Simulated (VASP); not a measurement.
CdSe:

```
Cd Se
1.0
     4.34024    0.00000    0.00000
    -2.17012    3.75876    0.00000
     0.00000    0.00000    7.07784
Cd Se
2 2
Direct
  0.67392 0.32578 0.49868
  0.32578 0.67392 0.99868
  0.66196 0.33833 0.87718
  0.33833 0.66196 0.37718
```

Base run:

```yaml
Program: VASP 6.6.1
Functional: r2SCAN
Potentials_or_basis: VASP PAW PBE potentials, release 64 (Cd, Se)
Cutoff: 550 eV
k_mesh: 7 × 7 × 4
Occupations: fermi-dirac, width 0.01 eV
Spin: no spin polarisation
```

Its results: band gap on the k mesh 1.09 eV; pressure 0.2 GPa; largest force 0.120 eV/Å.

Problem. The run is repeated on the same cell with these changes: functional from r2SCAN to PBE; cutoff from 550 eV to 500 eV; occupations from fermi-dirac, width 0.01 eV to gaussian, width 0.01 eV. What comes out?

Solution. Band gap on the k mesh 0.61 eV; pressure 1.7 GPa; largest force 0.122 eV/Å.

Caveats: the PAW data sets were made with another functional, which shifts forces and pressure a little (at least some runs); semilocal functionals underestimate gaps, and a narrow one can read as zero (at least some runs).

Wall times with 4 atoms in the input: PBE single point, 3.3 min; r2SCAN single point, 15 min. They ran on one MPI rank of Intel Xeon 8259CL. Launch command: `mpirun -np 1 vasp_std > vasp.out`. This isn't a like-for-like benchmark. The hosts were shared, so the times are rough.
